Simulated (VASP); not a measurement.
Input of a VASP 6.6.1 run:

Contents of POSCAR:

```
ZrC
1.0
    3.2994120328      0.0000000000      0.0000000000
    1.6497060164      2.8573746380      0.0000000000
    1.6497060164      0.9524582127      2.6939586439
Zr C
1 1
Direct
    0.5000000000      0.5000000000      0.5000000000
    0.0000000000      0.0000000000      0.0000000000
```

Contents of INCAR.step1:

```
PREC = Accurate
ENCUT = 520
EDIFF = 1E-6
ISMEAR = -1
SIGMA = 0.1
LREAL = False
LASPH = True
NELM = 200
ALGO = Normal
ISIF = 2
LWAVE = False
LCHARG = True
ISPIN = 2
MAGMOM = 0.5 0
LMAXMIX = 4
GGA = LIBXC
LIBXC1 = GGA_X_PBE_R
LIBXC2 = LDA_C_PW
NBANDS = 19
GGA_COMPAT = False
NEDOS = 2001
LORBIT = 11
```

Contents of KPOINTS.step1:

```
regular mesh
0
Gamma
  10 10 10
```

File INCAR.step2:

```
PREC = Accurate
ENCUT = 520
EDIFF = 1E-6
ISMEAR = -5
SIGMA = 0.1
LREAL = False
LASPH = True
NELM = 200
ALGO = Normal
ISIF = 2
LWAVE = False
LCHARG = False
ISPIN = 2
MAGMOM = 0.5 0
LORBIT = 11
LMAXMIX = 4
GGA = LIBXC
LIBXC1 = GGA_X_PBE_R
LIBXC2 = LDA_C_PW
NBANDS = 19
NEDOS = 2001
ICHARG = 11
GGA_COMPAT = False
```

File KPOINTS.step2:

```
regular mesh
0
Gamma
  15 15 15
```

Potentials or basis: VASP PAW PBE potentials, release 64 (Zr_sv, C).

Run with:

```console
$ cat potpaw_PBE.64/Zr_sv/POTCAR potpaw_PBE.64/C/POTCAR > POTCAR
$ cp INCAR.step1 INCAR
$ cp KPOINTS.step1 KPOINTS
$ mpirun -np 1 vasp_std > vasp.out
$ cp INCAR.step2 INCAR
$ cp KPOINTS.step2 KPOINTS
$ mpirun -np 1 vasp_std > vasp.out
```

(1) Predict the net moment.

## Answers

(1) 0.00 μB per cell.

Time and hardware: the VASP run behind this (2 atoms in its input) took 2.6 min of wall time on one MPI rank of Intel Xeon Platinum 8259CL (Skylake/Cascade Lake). The host was shared with other jobs.
